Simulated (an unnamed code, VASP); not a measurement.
## Ti2Zn in VASP and in the unnamed code

File INCAR:

```
PREC = Accurate
ENCUT = 520
EDIFF = 1E-6
ISMEAR = -1
SIGMA = 0.05
LREAL = F
LASPH = T
NELM = 60
ALGO = Normal
ISIF = 2
LWAVE = F
LCHARG = F
GGA = CA
NBANDS = 25
```

File KPOINTS:

```
regular mesh
0
Gamma
  14 14 14
```

File POSCAR:

```
Ti2Zn
1.0
   -1.5105126600      1.5105126600      5.2921710000
    1.5105126600     -1.5105126600      5.2921710000
    1.5105126600      1.5105126600     -5.2921710000
Ti Zn
2 1
Direct
    0.6969269790      0.6969269790      0.0500000000
    0.3362600200      0.3362600200      0.0000000000
   -0.0331869990     -0.0331869990     -0.0500000000
```

Input for the unnamed code:

```yaml
crystal:
  lattice:
    - [-1.51051266, 1.51051266, 5.292171]
    - [1.51051266, -1.51051266, 5.292171]
    - [1.51051266, 1.51051266, -5.292171]
  atoms:
    - { symbol: Ti, position: [0.696926979, 0.696926979, 0.05] }
    - { symbol: Ti, position: [0.33626002, 0.33626002, 0.0] }
    - { symbol: Zn, position: [-0.033186999, -0.033186999, -0.05] }
kpoints:
  mp_grid: { grid: [14, 14, 14] }
scf:
  occupations: { method: fermi_dirac, width: 0.05 }
hamiltonian:
  xc: lda
  pseudopotentials: { kind: all_electron, lapw: { basis_error: 0.001 } }
output:
  forces: true
  stress: true
  eigenvalues: true
  populations: true
```

Change from the starting cell: shortest bond scaled by 1.1, LAPW.

Alike in both runs: task single point; functional LDA; k mesh 14 × 14 × 14; occupations fermi-dirac, width 0.05 eV; no spin polarisation.

```csv
,VASP,unnamed code
version,VASP 6.6.1,unnamed code
potentials or method,"VASP PAW LDA potentials, release 64 (Ti_sv, Zn), cutoff 520 eV","all-electron LAPW, scalar-relativistic"
```

|  | VASP | unnamed code | unnamed code less VASP |
| --- | --- | --- | --- |
| pressure (GPa) | -5.4 | -5.6 | -0.23 |
| traceless stress, the component that is largest in VASP (GPa) | 1.18 | 1.18 | +0.005 |
| rms of the force components (eV/Å) | 0.454 | 0.454 | +0.0006 |

LDA's correlation is that of Perdew and Zunger in VASP and of Perdew and Wang (1992) in the unnamed code. Atom by atom the forces differ by 0.010 eV/Å (rms over components). The unnamed code ran all-electron here, and VASP with PAW potentials.

Run times:

|  | VASP | unnamed code |
| --- | --- | --- |
| wall time | not given | 8.6 min |
| run on | 1 core | 1 thread |
| processor | Intel Xeon 6975P-C (Granite Rapids) | Arm Neoverse V2 |
| launch command | `mpirun -np 1 vasp_std > vasp.out` | `dft run input.yaml --threads 1 --pin off --max-ram 3072MiB --backend cpu --events-out ev --progress --plain --runs-dir out` |

Each time is that of a single run on a shared host, so it is rough. A run may also have computed things that aren't shown. The unnamed code was a development build. These times show the scale of the cost.
